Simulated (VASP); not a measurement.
Runs of VASP 6.6.1 on AlN. The structure is that of space group F-43m (No. 216), or close to it. The cells are those of the table. 

```csv
task,cell,k mesh,smearing,gap on the mesh (eV),pressure (GPa)
single point,"a = 3.101 Å, angles 60.0°, 2 atoms",10 × 10 × 10,gaussian 0.01 eV,3.18,(a)
relaxation of cell and atoms,"relaxed to 1 GPa from a = 3.095 Å, angles 60.0°, 2 atoms",10 × 10 × 10,gaussian 0.01 eV,3.19,1.0
single point,"a = 3.090 Å, angles 60.0°, 2 atoms",10 × 10 × 10,gaussian 0.01 eV,3.19,0.8
single point,"a = 3.089 Å, angles 60.0°, 2 atoms",8 × 8 × 8,gaussian 0.1 eV,3.19,1.2
single point,"a = 3.095 Å, angles 60.0°, 2 atoms",10 × 10 × 10,gaussian 0.02 eV,3.18,-0.1
relaxation of cell and atoms,"relaxed to 16 GPa from a = 3.095 Å, angles 60.0°, 2 atoms",10 × 10 × 10,gaussian 0.01 eV,3.21,16.0
relaxation of cell and atoms,"relaxed to -1 GPa from a = 3.095 Å, angles 60.0°, 2 atoms",10 × 10 × 10,gaussian 0.01 eV,3.18,-1.0
single point,"a = 3.024 Å, angles 60.0°, 2 atoms",10 × 10 × 10,gaussian 0.01 eV,3.21,16.0
```

Alike in all rows: level PBEsol; potentials or basis VASP PAW PBE potentials, release 64 (Al, N); no spin polarisation; cutoff (eV) 600.

Problem. Estimate the missing entries.

Solution. (a) -1.2.

Caveats: the PAW data sets were made with another functional, which shifts forces and pressure a little; the cell is relaxed towards a set pressure, so the run minimises the enthalpy, not the energy (at least some runs); the cell stands under pressure (at least some runs).

A k mesh can miss the band edges.

Wall times with 2 atoms in the input: PBEsol single point (5 runs), 4.7 to 16 s each; PBEsol cell relaxation (3 runs), 11 to 33 s each. They ran on one MPI rank of various AMD EPYC and Intel Xeon processors. Launch command: `mpirun -np 1 vasp_std > vasp.out`. The times give a sense of scale, and aren't a controlled comparison. The hosts were shared with other jobs.
